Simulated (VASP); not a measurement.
# Li2C (Fm-3m) in VASP: single point with PBE

Aim: the single point of Li2C with PBE.

Program: VASP 6.6.1. These are calculated values, not measurements. Logs are shortened: lines on timing, memory, paths and dates and some standing lists are left out, and cuts for length are marked.

## Step 1: The cell of the first run

The structure is cubic, space group Fm-3m (No. 225). Conventional cell: a = 5.173 Å, b = 5.173 Å, c = 5.173 Å, α = 90.00°, β = 90.00°, γ = 90.00°. Li (site symmetry -43m) has 4 C at 2.24 Å and 6 Li at 2.59 Å within 3.0 Å. C (site symmetry m-3m) has 8 Li at 2.24 Å within 3.0 Å.

## Step 2: Single point, PBE, collinear spin

File INCAR:

```
PREC = Accurate
ENCUT = 520
EDIFF = 1E-7
ISMEAR = 0
SIGMA = 0.1
LREAL = F
LASPH = T
NELM = 150
ALGO = Normal
ISIF = 2
LWAVE = F
LCHARG = F
ISPIN = 2
MAGMOM = 0 0 1.17
LORBIT = 11
GGA = PE
NBANDS = 16
```

File KPOINTS:

```
Automatic mesh
0
Gamma
  16 16 16
```

File POSCAR:

```
Li2C
1.0
    0.0000000000      2.5865825276      2.5865825276
    2.5865825276      0.0000000000      2.5865825276
    2.5865825276      2.5865825276      0.0000000000
Li C
2 1
Direct
    0.2500000000      0.2500000000      0.2500000000
    0.7500000000      0.7500000000      0.7500000000
    0.0000000000      0.0000000000      0.0000000000
```

Potentials or basis: VASP PAW PBE potentials, release 64 (Li_sv, C).

Run with:

```bash
> cat potpaw_PBE.64/Li_sv/POTCAR potpaw_PBE.64/C/POTCAR > POTCAR
> mpirun -np 1 vasp_std > vasp.out
```

OUTCAR:

```text
PREC = Accurate
   ENCUT = 520
   EDIFF = 1E-7
   ISMEAR = 0
   LREAL = F
   LASPH = T
   NELM = 150
   ISIF = 2
   ISPIN = 2
   LORBIT = 11
   GGA = PE

 ion  position               nearest neighbor table
   1  0.250  0.250  0.250-   3 2.24   3 2.24   3 2.24   3 2.24   2 2.59   2 2.59   2 2.59   2 2.59
                             2 2.59   2 2.59
   2  0.750  0.750  0.750-   3 2.24   3 2.24   3 2.24   3 2.24   1 2.59   1 2.59   1 2.59   1 2.59
                             1 2.59   1 2.59
   3  0.000  0.000  0.000-   2 2.24   2 2.24   2 2.24   1 2.24   2 2.24   1 2.24   1 2.24   1 2.24

  LATTYP: Found a face centered cubic cell.
 ALAT       =     5.1731650552

  Lattice vectors:

 A1 = (   0.0000000000,   2.5865825276,   2.5865825276)
 A2 = (   2.5865825276,   0.0000000000,   2.5865825276)
 A3 = (   2.5865825276,   2.5865825276,   0.0000000000)

Analysis of symmetry for initial positions (statically):
=====================================================================
 Subroutine PRICEL returns:
 Original cell was already a primitive cell.

 Routine SETGRP: Setting up the symmetry group for a
 face centered cubic supercell.

 Subroutine GETGRP returns: Found 48 space group operations
 (whereof 48 operations were pure point group operations)
 out of a pool of 48 trial point group operations.

The static configuration has the point symmetry O_h .

Analysis of symmetry for dynamics (positions and initial velocities):
=====================================================================
 Subroutine PRICEL returns:
 Original cell was already a primitive cell.

 Routine SETGRP: Setting up the symmetry group for a
 face centered cubic supercell.

 Subroutine GETGRP returns: Found 48 space group operations
 (whereof 48 operations were pure point group operations)
 out of a pool of 48 trial point group operations.

The dynamic configuration has the point symmetry O_h .

Analysis of structural, dynamic, and magnetic symmetry:
=====================================================================
 Subroutine PRICEL returns:
 Original cell was already a primitive cell.

 Routine SETGRP: Setting up the symmetry group for a
 face centered cubic supercell.

 Subroutine GETGRP returns: Found 48 space group operations
 (whereof 48 operations were pure point group operations)
 out of a pool of 48 trial point group operations.

The overall configuration has the point symmetry O_h .

 Subroutine INISYM returns: Found 48 space group operations
 (whereof 48 operations are pure point group operations),
 and found     1 'primitive' translations

----------------------------------------------------------------------------------------

                                     Primitive cell

  volume of cell :      34.6106

  direct lattice vectors                    reciprocal lattice vectors
     0.000000000  2.586582528  2.586582528    -0.193305257  0.193305257  0.193305257
     2.586582528  0.000000000  2.586582528     0.193305257 -0.193305257  0.193305257
     2.586582528  2.586582528  0.000000000     0.193305257  0.193305257 -0.193305257

  length of vectors
     3.657980091  3.657980091  3.657980091     0.334814526  0.334814526  0.334814526

  position of ions in fractional coordinates (direct lattice)
     0.250000000  0.250000000  0.250000000
     0.750000000  0.750000000  0.750000000
     0.000000000  0.000000000  0.000000000

  ion indices of the primitive-cell ions
   primitive index   ion index
                 1           1
                 2           2
                 3           3

----------------------------------------------------------------------------------------

 KPOINTS: Automatic mesh

Automatic generation of k-mesh.
 Grid dimensions read from file:
 generate k-points for:   16   16   16

 Generating k-lattice:

  Cartesian coordinates                     Fractional coordinates (reciprocal lattice)
    -0.012081579  0.012081579  0.012081579     0.062500000  0.000000000  0.000000000
     0.012081579 -0.012081579  0.012081579     0.000000000  0.062500000  0.000000000
     0.012081579  0.012081579 -0.012081579     0.000000000  0.000000000  0.062500000

  Length of vectors
     0.020925908  0.020925908  0.020925908

  Shift w.r.t. Gamma in fractional coordinates (k-lattice)
     0.000000000  0.000000000  0.000000000

 Subroutine IBZKPT returns following result:
 ===========================================

 Found    145 irreducible k-points:

 Following reciprocal coordinates:
            Coordinates               Weight
  0.000000  0.000000  0.000000      1.000000
  0.062500  0.000000  0.000000      8.000000
  0.125000  0.000000  0.000000      8.000000
  0.187500  0.000000  0.000000      8.000000
  0.250000  0.000000  0.000000      8.000000
  0.312500  0.000000  0.000000      8.000000
[... 16 lines left out ...]
 -0.125000  0.062500  0.000000     24.000000
 -0.062500  0.062500  0.000000     12.000000
 [... further k-points ...]
   k-points           NKPTS =    145   k-points in BZ     NKDIM =    145   number of bands    NBANDS=     16
   number of dos      NEDOS =    301   number of ions     NIONS =      3
   total plane-waves  NPLWV =  21952
   dimension x,y,z NGX =    28 NGY =   28 NGZ =   28
   dimension x,y,z NGXF=    56 NGYF=   56 NGZF=   56
   ions per type =               2   1
   NGX,Y,Z   is equivalent  to a cutoff of  12.73, 12.73, 12.73 a.u.
   NGXF,Y,Z  is equivalent  to a cutoff of  25.45, 25.45, 25.45 a.u.
 SYSTEM =  unknown system
   PREC   = accura    normal or accurate (medium, high low for compatibility)
   ISTART =      0    job   : 0-new  1-cont  2-samecut
   ICHARG =      2    charge: 1-file 2-atom 10-const
   ISPIN  =      2    spin polarized calculation?
   LNONCOLLINEAR =      F non collinear calculations
   LSORBIT =      F    spin-orbit coupling
   LASPH  =      T    aspherical Exc in radial PAW
   ENCUT  =  520.0 eV  38.22 Ry    6.18 a.u.   6.80  6.80  6.80*2*pi/ulx,y,z
   NELM   =    150;   NELMIN=  2; NELMDL= -5     # of ELM steps
   EDIFF  = 0.1E-06   stopping-criterion for ELM
   LREAL  =      F    real-space projection
   EDIFFG = 0.1E-05   stopping-criterion for IOM
   NSW    =      0    number of steps for IOM
   IBRION =     -1    ionic relax: 0-MD 1-quasi-New 2-CG
   NFREE  =      0    steps in history (QN), initial steepest desc. (CG)
   ISIF   =      2    stress and relaxation
   ISYM   =      2    0-nonsym 1-usesym 2-fastsym
   POTIM  = 0.5000    time-step for ionic-motion
   TEBEG  =    0.0;   TEEND  =   0.0 temperature during run
   PSTRESS=    0.0 pullay stress
   NELECT =      10.0000    total number of electrons
   NUPDOWN=      -1.0000    fix difference up-down
   EMIN   =  10.00;   EMAX   =-10.00  energy-range for DOS
   EFERMI =   0.00;   METHOD = LEGACY
   ISMEAR =     0;   SIGMA  =   0.10  broadening in eV -4-tet -1-fermi 0-gaus
   EFERMI_NEDOS =   21; number of points for ismear=-14 and -15
   IALGO  =     38    algorithm
   IMIX   =      4    mixing-type and parameters
     AMIX     =   0.40;   BMIX     =  1.00
     AMIX_MAG =   1.60;   BMIX_MAG =  1.00
  volume/ion in A,a.u.               =      11.54        77.85
  Fermi-wavevector in a.u.,A,eV,Ry     =   1.082277  2.045207 15.936828  1.171324
  Thomas-Fermi vector in A             =   2.218315
   LORBIT       =     11    0 simple, 1 ext, 2 COOP (PROOUT), +10 PAW based schemes
   GGA     = PE    functional components
   LHFCALC =     F    Hartree Fock is set to
   AEXX    =    0.0000 exact exchange contribution
   IVDW    =     0    specifies the selected vdW correction
   LEPSILON=     F    determine dielectric tensor
   LRPA    =     F    only Hartree local field effects (RPA)
 spin polarized calculation
 Gauss-broadening in eV      SIGMA  =   0.10
  energy-cutoff  :      520.00
  volume of cell :       34.61
 maximum number of plane-waves:       950
   NGX = 13   NGY = 13   NGZ = 13

 number of electron      10.0000019 magnetization       1.8099046

 Free energy of the ion-electron system (eV)
  ---------------------------------------------------
  ext. energy  EPLUGINS =         0.00000000
  ---------------------------------------------------
  free energy    TOTEN  =       -10.34748190 eV

  energy without entropy =      -10.34011902  energy(sigma->0) =      -10.34380046

 E-fermi :   1.4504     XC(G=0):  -8.8287

 val. band max:        1.4470454059   @ k =  -0.1250   0.1875   0.0625
 cond. band min:       1.4553504519   @ k =   0.2500   0.0625   0.0000
 fundamental gap:      0.0083050460
 Fermi energy:         1.4504111775

 spin component 1

 k-point     1 :       0.0000    0.0000    0.0000
  band No.  band energies     occupation
      1     -43.1698      1.00000
      2     -43.0543      1.00000
      3      -8.5408      1.00000
      4       1.7176      0.00008
      5       1.7177      0.00008
      6       1.7177      0.00008
[... 433 lines left out ...]
      3      -8.4815      1.00000
      4       1.3146      0.97259
      5       1.5501      0.07937
      6       1.6954      0.00027
[... 8 lines left out ...]
     15      18.5864      0.00000
     16      22.7659      0.00000

 [... further k-points ...]

 spin component 2

 k-point     1 :       0.0000    0.0000    0.0000
  band No.  band energies     occupation
      1     -43.1210      1.00000
      2     -43.0092      1.00000
      3      -6.8209      1.00000
      4       3.6660      0.00000
      5       3.6660      0.00000
      6       3.6661      0.00000
[... 433 lines left out ...]
      3      -6.7506      1.00000
      4       3.1105      0.00000
      5       3.4404      0.00000
      6       3.6418      0.00000
[... 8 lines left out ...]
     15      19.2773      0.00000
     16      22.8910      0.00000

 [... further k-points ...]

------------------------ aborting loop because EDIFF is reached ----------------------------------------

  FORCE on cell =-STRESS in cart. coord.  units (eV):
  Direction    XX          YY          ZZ          XY          YZ          ZX
  --------------------------------------------------------------------------------------
  -------------------------------------------------------------------------------------
  Total       -0.0125589     -0.0125589     -0.0125589      0.0000000      0.0000000      0.0000000
  in kB       -0.5813697     -0.5813697     -0.5813697      0.0000000      0.0000000      0.0000000
  external PRESSURE =      -0.5813697 kB  Pullay stress =       0.0000000 kB

 VOLUME and BASIS-vectors are now :
 -----------------------------------------------------------------------------
  energy-cutoff  :      520.00
  volume of cell :       34.61
      direct lattice vectors                 reciprocal lattice vectors
     0.000000000  2.586582528  2.586582528    -0.193305257  0.193305257  0.193305257
     2.586582528  0.000000000  2.586582528     0.193305257 -0.193305257  0.193305257
     2.586582528  2.586582528  0.000000000     0.193305257  0.193305257 -0.193305257

 POSITION                                       TOTAL-FORCE (eV/Angst)
 -----------------------------------------------------------------------------------
      1.29329      1.29329      1.29329        -0.000000      0.000000     -0.000000
      3.87987      3.87987      3.87987         0.000000     -0.000000      0.000000
      0.00000      0.00000      0.00000        -0.000000      0.000000     -0.000000
 -----------------------------------------------------------------------------------
    total drift:                                0.000000      0.000000      0.000000

  FREE ENERGIE OF THE ION-ELECTRON SYSTEM (eV)
  ---------------------------------------------------
  free  energy   TOTEN  =       -10.3474818978 eV

  energy  without entropy=      -10.3401190151  energy(sigma->0) =      -10.34380046

 total charge

# of ion       s       p       d       tot
------------------------------------------
    1        2.034   0.069   0.000   2.103
    2        2.034   0.069   0.000   2.103
    3        0.912   1.284   0.000   2.197
--------------------------------------------------
tot          4.979   1.422   0.000   6.402

 magnetization (x)

# of ion       s       p       d       tot
------------------------------------------
    1        0.004   0.022   0.000   0.026
    2        0.004   0.022   0.000   0.026
    3        0.036   0.766   0.000   0.801
--------------------------------------------------
tot          0.044   0.810   0.000   0.853
```

Run time: 2.6 min. Hardware: 1 thread of Intel Xeon Platinum 8259CL at 2.50GHz (Skylake/Cascade Lake), shared host; peak memory 0.24 GiB.

What came out:

```yaml
Free_energy: -10.3475 eV
Net_moment: 1.81 μB per cell
Site_moments: Li +0.03; C +0.80 μB
Valence_electrons_inside_the_program's_atomic_spheres: Li 2.10; C 2.20
```

Levels at points of the mesh, in eV from the Fermi level:
Spin up:
```
           k point  band 4  band 5  band 6  band 7  band 8  band 9
(0.00, 0.00, 0.00)    0.27    0.27    0.27    4.95    7.78    7.78
(0.50, 0.00, 0.00)   -3.17   -0.31   -0.31    7.66    8.03    8.03
(0.50, 0.50, 0.00)   -2.05   -1.44   -1.44    3.45    9.81   11.15
```
Spin down:
| k point | band 2 | band 3 | band 4 | band 5 | band 6 | band 7 |
| --- | --- | --- | --- | --- | --- | --- |
| (0.00, 0.00, 0.00) | -44.46 | -8.27 | 2.22 | 2.22 | 2.22 | 5.59 |
| (0.50, 0.00, 0.00) | -44.51 | -7.34 | -2.00 | 1.51 | 1.51 | 8.44 |
| (0.50, 0.50, 0.00) | -44.49 | -7.14 | -0.57 | 0.12 | 0.12 | 3.72 |

Caveat: the cutoff is under 1.25 times the usual one of these potentials, so pressure, stress and relaxed cells hold a basis-set (Pulay) error.
